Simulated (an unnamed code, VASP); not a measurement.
**BN: VASP beside the unnamed code**

```
B N
1.0
     2.50804    0.00000    0.00000
    -1.24671    2.17623    0.00000
    -0.63067   -1.08812    3.02254
B N
1 1
Direct
  0.97964 0.98350 0.00181
  0.66851 0.33238 0.98500
```

Alike in both runs: task single point; functional PBE0; k mesh 6 × 6 × 4; no spin polarisation.

```csv
,VASP,unnamed code
version,VASP 6.6.1,unnamed code
potentials or method,"VASP PAW PBE potentials, release 64 (B, N), cutoff 520 eV","plane waves, PAW"
occupations,"gaussian, width 0.01 eV",fixed
valence electrons in the cell,8,8
```

|  | VASP | unnamed code | unnamed code less VASP |
| --- | --- | --- | --- |
| gap on the k mesh at the Fermi level (eV) | 4.93 | 4.91 | -0.018 |

The k mesh is coarse, so the values compare programs but aren't converged.
